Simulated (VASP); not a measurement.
A run of VASP 6.6.1:

The input INCAR:

```
SYSTEM = TiO2
ALGO = Normal ; EDIFF = 1E-7
ENCUT = 520 ; GGA = PE
ISIF = 2 ; ISMEAR = 0
LASPH = .True. ; LCHARG = .False.
LDAU = .True. ; LDAUJ = 0 0
LDAUL = 2 -1 ; LDAUPRINT = 1
LDAUTYPE = 2 ; LDAUU = 4 0
LMAXMIX = 4 ; LREAL = .False.
LWAVE = .False. ; NBANDS = 33
NELM = 150 ; PREC = Accurate
SIGMA = 0.02
```

Contents of KPOINTS:

```
k-points
0
Gamma
  6 6 10
  0 0 0
```

POSCAR

```
TiO2
1.0
    4.6229486972      0.0000000000      0.0000000000
    0.0000000000      4.6229486972      0.0000000000
    0.0000000000      0.0000000000      3.0512043906
Ti O
2 4
Direct
    0.5000000000      0.5000000000      0.0000000000
    0.0000000000      0.0000000000      0.5000000000
    0.6943530392      0.6943530392      0.5000000000
    0.8056469608      0.1943530392      0.0000000000
    0.1943530392      0.8056469608      0.0000000000
    0.3056469608      0.3056469608      0.5000000000
```

Potentials or basis: VASP PAW PBE potentials, release 64 (Ti_sv, O).

The run is started by

```sh
$ cat potpaw_PBE.64/Ti_sv/POTCAR potpaw_PBE.64/O/POTCAR > POTCAR
$ mpirun -np 1 vasp_std > vasp.out
```

Hardware: 1 thread of Intel Xeon 8259CL (shared host).

Q: Estimate the wall time of this run.

A: It took 2.7 min on 1 thread of Intel Xeon 8259CL, with other jobs on the host, peak memory 0.24 GiB. Counts: scf iterations 17, k points 60.
